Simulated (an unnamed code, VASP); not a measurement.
**One calculation of AlNi, two programs**

```xyz
2
Lattice="1.9677 -1.9676 0.0000 2.1924 2.1923 0.0000 0.0000 0.0000 2.9004" Properties=species:S:1:pos:R:3 pbc="T T T"
Al    0.0000    0.0000    0.0000
Ni    2.0800    0.1123    1.4502
```

Change from the starting cell: normal strain along x -0.0367, normal strain along y +0.0733.

Alike in both runs: task single point; functional PBE; k mesh 16 × 16 × 16; occupations gaussian, width 0.15 eV; no spin polarisation.

```csv
,VASP,unnamed code
version,VASP 6.6.1,unnamed code
potentials or method,"VASP PAW PBE potentials, release 64 (Al, Ni)","scalar-relativistic, plane waves, PAW"
plane-wave cutoff (eV),520,520
valence electrons in the cell,13,21
```

|  | VASP | unnamed code | unnamed code less VASP |
| --- | --- | --- | --- |
| gap on the k mesh at the Fermi level (eV) | none | none | - |
| pressure (GPa) | -4.5 | -4.5 | 0.00 |
| traceless stress, the component that is largest in VASP (GPa) | -3.35 | -3.27 | +0.080 |

A gap of «none» marks a metal or a gap that the smearing closes. VASP's potentials hold 13 valence electrons a cell and the unnamed code's 21, so a difference there can come from the potentials and not from the codes. The unnamed code's warnings: near symmetry operations not taken.

How long it took:

- unnamed code: 29 s of wall time on 2 threads of an Arm Neoverse N1, started by `dft run input.yaml --threads 2 --pin off --max-ram 4096MiB --backend cpu --events-out ev --progress --plain --runs-dir out`.

Each time is that of a single run on a shared host, so it is rough. A time includes anything else that the run computed. The unnamed code was a development build. These times show the scale of the cost.
